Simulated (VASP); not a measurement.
Write the native input for VASP 6.6.1 that does the following.

| Quantity | Value |
| --- | --- |
| Task | single point |
| Functional | r2SCAN |
| Potentials or basis | VASP PAW PBE potentials, release 64 (Mg, O) |
| Cutoff | 660 eV |
| k mesh | 10 × 10 × 10 |
| Occupations | gaussian, width 0.02 eV |
| Spin | no spin polarisation |
| Dipole correction | no |
| Further INCAR settings | ALGO = Normal; EDIFF = 1e-06; NBANDS = 11 |

The system is MgO.

```
CELL_PARAMETERS angstrom
0.00000 2.10713 2.10713
2.10713 0.00000 2.10713
2.10713 2.10713 0.00000
ATOMIC_POSITIONS crystal
Mg 0.00000 0.00000 0.00000
O 0.50000 0.50000 0.50000
```

One way to write it, as run:

POSCAR

```
MgO
1.0
    0.0000000000      2.1071294686      2.1071294686
    2.1071294686      0.0000000000      2.1071294686
    2.1071294686      2.1071294686      0.0000000000
Mg O
1 1
Direct
    0.0000000000      0.0000000000      0.0000000000
    0.5000000000      0.5000000000      0.5000000000
```

INCAR.step1

```
SYSTEM = MgO
  PREC = Accurate
  ENCUT = 660
  ISMEAR = 0
  SIGMA = 0.02
  LREAL = .FALSE.
  LASPH = .TRUE.
  NELM = 120
  NBANDS = 11
  GGA = PE
  ALGO = Normal
  EDIFF = 1E-5
  LWAVE = .TRUE.
  LCHARG = .FALSE.
  GGA_COMPAT = .FALSE.
```

INCAR.step2

```
SYSTEM = MgO
  PREC = Accurate
  ENCUT = 660
  EDIFF = 1E-6
  ISMEAR = 0
  SIGMA = 0.02
  LREAL = .FALSE.
  LASPH = .TRUE.
  NELM = 120
  ALGO = Normal
  ISIF = 2
  LWAVE = .FALSE.
  LCHARG = .FALSE.
  METAGGA = R2SCAN
  LMIXTAU = .TRUE.
  NBANDS = 11
  ISTART = 1
  GGA_COMPAT = .FALSE.
```

KPOINTS

```
Automatic mesh
0
G
  10 10 10
  0 0 0
```

Potentials or basis: VASP PAW PBE potentials, release 64 (Mg, O).

Launch:

```console
$ cat potpaw_PBE.64/Mg/POTCAR potpaw_PBE.64/O/POTCAR > POTCAR
$ cp INCAR.step1 INCAR
$ mpirun -np 1 vasp_std > vasp.out
$ cp INCAR.step2 INCAR
$ mpirun -np 1 vasp_std > vasp.out
```

Results of the run:

The pressure is -2.6 GPa. The band gap on the k mesh is 5.59 eV.

Caveat: the PAW data sets were made with another functional, which shifts forces and pressure a little.

It took 69 s on 1 thread of Intel Xeon 8481C (shared host), peak memory 0.17 GiB.
